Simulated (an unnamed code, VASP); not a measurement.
# WSe2 in VASP and in the unnamed code

Contents of INCAR:

```
SYSTEM = WSe2
PREC     = Accurate       ! precision mode
ENCUT    = 520            ! plane-wave cutoff, eV
EDIFF    = 1E-7           ! SCF threshold, eV
ISMEAR   = 0              ! smearing method
SIGMA    = 0.02           ! smearing width, eV
LREAL    = .False.        ! projectors in reciprocal space
LASPH    = .True.         ! aspherical terms in the spheres
NELM     = 60             ! most SCF steps
ALGO     = Normal         ! electronic algorithm
ISIF     = 2              ! what is computed and relaxed
LWAVE    = .False.        ! write WAVECAR
LCHARG   = .False.        ! write CHGCAR
GGA      = PS             ! functional
IBRION   = 2              ! ionic algorithm
NSW      = 60             ! ionic steps
EDIFFG   = -0.008         ! ionic threshold
KPAR     = 4
```

Contents of KPOINTS:

```
regular mesh
0
Gamma
  12 12 2
  0 0 0
```

Contents of POSCAR:

```
WSe2
1.0
    3.3365177889      0.0000000000      0.0000000000
   -1.6682588945      2.8895091654      0.0000000000
    0.0000000000      0.0000000000     13.4881445789
W Se
2 4
Direct
    0.6666666667      0.3333333333      0.7500000000
    0.3333333333      0.6666666667      0.2500000000
    0.3333333333      0.6666666667      0.8744707230
    0.6666666667      0.3333333333      0.3744707230
    0.3333333333      0.6666666667      0.6255292770
    0.6666666667      0.3333333333      0.1255292770
```

Input for the unnamed code:

```yaml
crystal:
  lattice:
    - [3.3365177889, 0.0, 0.0]
    - [-1.6682588945, 2.8895091654, 0.0]
    - [0.0, 0.0, 13.4881445789]
  atoms:
    - { symbol: W, position: [0.6666666667, 0.3333333333, 0.75] }
    - { symbol: W, position: [0.3333333333, 0.6666666667, 0.25] }
    - { symbol: Se, position: [0.3333333333, 0.6666666667, 0.874470723] }
    - { symbol: Se, position: [0.6666666667, 0.3333333333, 0.374470723] }
    - { symbol: Se, position: [0.3333333333, 0.6666666667, 0.625529277] }
    - { symbol: Se, position: [0.6666666667, 0.3333333333, 0.125529277] }
basis:
  ecutwfc: 420
kpoints:
  mp_grid: { grid: [12, 12, 2] }
hamiltonian:
  xc: pbesol
scf:
  occupations: { method: gaussian, width: 0.02 }
output:
  forces: true
  stress: true
  eigenvalues: true
relax:
  adjacent_minimum: "off"
  f_tol: 0.008
  max_steps: 40
```

Change from the starting cell: equal strain along all axes, cell held, atoms relaxed: +2.0 %.

Alike in both runs: task relaxation of the atoms; functional PBEsol; k mesh 12 × 12 × 2; occupations gaussian, width 0.02 eV; no spin polarisation.

|  | VASP | unnamed code |
| --- | --- | --- |
| version | VASP 6.6.1 | unnamed code |
| potentials or method | VASP PAW PBE potentials, release 64 (W_sv, Se) | scalar-relativistic, plane waves, PAW |
| plane-wave cutoff (eV) | 520 | 420 |
| valence electrons in the cell | 52 | 92 |

```tsv
	VASP	unnamed code	unnamed code less VASP
gap on the k mesh at the Fermi level, each at its own relaxed structure (eV)	1.11	1.11	+0.007
```

VASP's potentials were made for PBE, not for PBEsol. VASP's potentials hold 52 valence electrons a cell and the unnamed code's 92, so a difference there can come from the potentials and not from the codes. The unnamed code's warnings: stress scf threshold loose.

Neither program's run includes spin-orbit coupling.

Cost of the runs:

- unnamed code: 53 s of wall time on 1 thread of an Arm Neoverse V1, started by `dft run input.yaml --threads 1 --pin off --max-ram 2560MiB --backend cpu --events-out ev --progress --plain --runs-dir out`.

Each time is that of a single run on a host shared with other jobs, which can slow it. The unnamed code's time covers its whole relaxation, of 4 steps. The unnamed code was a development build.
